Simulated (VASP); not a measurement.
Write the native input for VASP 6.6.1 that does the following.

```yaml
Task: single point
Functional: PBE
Potentials_or_basis: VASP PAW PBE potentials, release 64 (In_d, Cl, O)
Cutoff: 520 eV
k_mesh: 1 × 1 × 1, shifted
Occupations: fermi-dirac, width 0.01 eV
Spin: no spin polarisation
Dipole_correction: no
Further_INCAR_settings: LREAL = Auto; ALGO = Normal; EDIFF = 1e-06; NBANDS = 202
```

The structure of In16ClO23 (a cell with a defect) lies in POSCAR:

```
In16ClO23
1.0
   -5.1442825144      5.1442825144      5.1442825144
    5.1442825144     -5.1442825144      5.1442825144
    5.1442825144      5.1442825144     -5.1442825144
In Cl O
16 1 23
Direct
    0.2821127267      0.5295997748      0.7450037096
    0.7130502463      0.4669134129      0.2516258319
    0.0062468227      0.5084389839      0.0016029745
   -0.0019701178      0.0011993549      0.4971503756
    0.7566126813      0.2835299817      0.5344375837
    0.2067016606      0.7060891655      0.4542636592
    0.8258979829      0.0760217539      0.7773253432
    0.2148100758      0.9622541815      0.2468037445
    0.5291543393      0.7471518711      0.2621539120
    0.7510404907      0.7829245726      0.0255628610
    0.5014761778      0.0014731308     -0.0035265991
    0.4829003104      0.4596038203      0.4825347528
    0.2580710915      0.2189778218      0.9685128142
    0.4682403216      0.2468647145      0.7190237492
    0.9655785094      0.2487383245      0.2200903831
    0.0314358225      0.7508000459      0.7827728639
    0.5397481243      0.7842056647      0.5857790977
    0.7691899237      0.5408275318      0.5377693105
    0.5099309652      0.2351084445      0.9638829517
    0.7737532868      0.7275435864      0.2590938328
    0.2241497194      0.4552203061      0.4598766069
    0.2750641204      0.0086207978      0.0451571848
    0.4590937009      0.4639032491      0.2353153506
    0.9572107776      0.7297978184      0.9887514027
    0.7351580048      0.2276001359      0.2730363669
    0.9486915930      0.4971855445      0.2232855129
    0.2311160135      0.9649407502      0.5085386603
    0.0672396527      0.2933522014      0.0267061899
    0.0383609724      0.4923258217      0.7636560660
    0.7423062425      1.0071381208      0.9629740020
    0.2706199091      0.7362799193      0.2366564883
    0.9976114160      0.9609518797      0.7321821019
    0.7363090190      0.2743454035      0.7785053886
    0.2535945364      0.7697510132      0.7227256226
    0.2280716329      0.2702519359      0.7344256921
    0.4936869238      0.7657051772      0.0208806872
    0.0122436354      0.0445375106      0.2717718603
    0.7663552111      0.0361815095      0.4970912476
    0.5415901120      0.5262373424      0.7630287504
    0.4668598147      0.2100985729      0.4556242279
```

These files were run (other wordings do the same):

INCAR

```
PREC     = Accurate       # precision mode
ENCUT    = 520            # plane-wave cutoff, eV
EDIFF    = 1E-6           # SCF threshold, eV
ISMEAR   = -1             # smearing method
SIGMA    = 0.01           # smearing width, eV
LREAL    = Auto         
LASPH    = T              # aspherical terms in the spheres
NELM     = 120            # most SCF steps
ALGO     = Normal         # electronic algorithm
ISIF     = 2              # what is computed and relaxed
LWAVE    = F              # write WAVECAR
LCHARG   = T              # write CHGCAR
GGA      = PE             # functional
LELF     = T              # ELF
LVHAR    = T            
NBANDS   = 202            # bands
GGA_COMPAT= F
```

KPOINTS

```
Automatic mesh
0
Gamma
  1 1 1
  0.25 0.25 0.25
```

Potentials or basis: VASP PAW PBE potentials, release 64 (In_d, Cl, O).

Command:

```sh
$ cat potpaw_PBE.64/In_d/POTCAR potpaw_PBE.64/Cl/POTCAR potpaw_PBE.64/O/POTCAR > POTCAR
$ mpirun -np 1 vasp_std > vasp.out
```

Results of the run:

```json
{
  "Pressure": "5.5 GPa",
  "Largest force": "0.049 eV/Å",
  "Band gap on the k mesh": "zero (an odd number of electrons rules out a gap without spin polarisation)"
}
```

Caveat: the k points lie up to 0.86 Å⁻¹ apart, too coarse for converged energies and pressures of a metal; spin-orbit coupling is left out, which moves the levels of the heavy elements; an odd number of electrons without spin polarisation forces a metal; a magnetic or distorted state may lie lower.

Run time: 5.6 min on 1 thread of AMD EPYC 7R13 Processor (Zen 3) (shared host), peak memory 0.68 GiB.
